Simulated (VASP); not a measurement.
Here is a VASP 6.6.1 calculation.

INCAR

```
SYSTEM = LaAs
PREC     = Accurate       ! precision mode
ENCUT    = 520            ! plane-wave cutoff, eV
EDIFF    = 1E-7           ! SCF threshold, eV
ISMEAR   = -1             ! smearing method
SIGMA    = 0.1            ! smearing width, eV
LREAL    = .FALSE.        ! projectors in reciprocal space
LASPH    = .TRUE.         ! aspherical terms in the spheres
NELM     = 80             ! most SCF steps
ALGO     = Normal         ! electronic algorithm
ISIF     = 2              ! what is computed and relaxed
LWAVE    = .FALSE.        ! write WAVECAR
LCHARG   = .FALSE.        ! write CHGCAR
GGA      = CA             ! functional
NBANDS   = 15             ! bands
```

Contents of KPOINTS:

```
Automatic mesh
0
G
  6 6 6
  0 0 0
```

The input POSCAR:

```
LaAs
1.0
    0.0608282803      3.0033277035      3.0244523779
    3.0326386884     -0.0332643739      3.1185450320
    3.0657433294      3.1305349819     -0.0663690148
La As
1 1
Direct
    0.4880000000      0.5057300000      0.5221300000
    0.0239600000      0.9866400000      0.9817300000
```

Potentials or basis: VASP PAW LDA potentials, release 64 (La, As).

The run is started by

```sh
$ cat potpaw_LDA.64/La/POTCAR potpaw_LDA.64/As/POTCAR > POTCAR
$ mpirun -np 1 vasp_std > vasp.out
```

Question: What does it give for the pressure?

Answer: -1.7 GPa.

Question: Estimate the largest force.

Answer: 0.799 eV/Å.

Question: Predict the band gap on the k mesh.

Answer: Zero (bands 8 and 9 overlap by 0.11 eV).

Forces in eV/Å, atoms in the order of the input:
```
La  -0.789 -0.083  0.095
As   0.789  0.083 -0.095
```

Caveat: the stress differs along the axes, from -4 to 2 GPa; semilocal functionals underestimate gaps, and a narrow one can read as zero; spin-orbit coupling is left out, which moves the levels of the heavy elements.

Cost: the LDA single point behind this (2 atoms in its input) took 75 s (wall time) on one MPI rank of Intel Xeon 8259CL. The host was shared with other jobs, which can slow a run.
